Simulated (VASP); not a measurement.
A run of VASP 6.6.1:

Contents of POSCAR:

```
O
1.0
   -1.1287514400      1.1518863900      3.5782992800
    2.4338881800      0.0189750400      2.4380032800
    0.0324178100      2.3765208800     -0.0134437700
O
4
Direct
   -0.0220514067     -0.0098573258      0.7561694851
    0.1403046436      0.2112367528      0.6805649883
    0.4105998304      0.5424471492      1.0670726614
    0.5730199327      0.7634534238     -0.0084181348
```

The input INCAR.step1:

```
PREC = Accurate ; ENCUT = 660
ISMEAR = -1 ; SIGMA = 0.1
LREAL = False ; LASPH = True
NELM = 120 ; NBANDS = 20
GGA = PE ; ALGO = Normal
EDIFF = 1E-5 ; LWAVE = True
LCHARG = False ; GGA_COMPAT = False
```

File INCAR.step2:

```
PREC = Accurate ; ENCUT = 660
EDIFF = 1E-6 ; ISMEAR = -1
SIGMA = 0.1 ; LREAL = False
LASPH = True ; NELM = 120
ALGO = Normal ; ISIF = 2
LWAVE = False ; LCHARG = False
METAGGA = R2SCAN ; LMIXTAU = True
NBANDS = 20 ; ISTART = 1
GGA_COMPAT = False
```

Contents of KPOINTS:

```
Automatic mesh
0
Gamma
  5 6 8
  0 0.5 0.5
```

Potentials or basis: VASP PAW PBE potentials, release 64 (O).

Run with:

```bash
$ cat potpaw_PBE.64/O/POTCAR > POTCAR
$ cp INCAR.step1 INCAR
$ mpirun -np 1 vasp_std > vasp.out
$ cp INCAR.step2 INCAR
$ mpirun -np 1 vasp_std > vasp.out
```

Hardware: 1 thread of Intel(R) Xeon(R) Processor (Emerald Rapids), with other jobs on the host.

Task: How long does it take, and how much memory?

Result: Wall time 3.2 min on 1 thread of Intel(R) Xeon(R) Processor (Emerald Rapids), on a shared host, peak memory 0.2 GiB. Counts: k points 120.
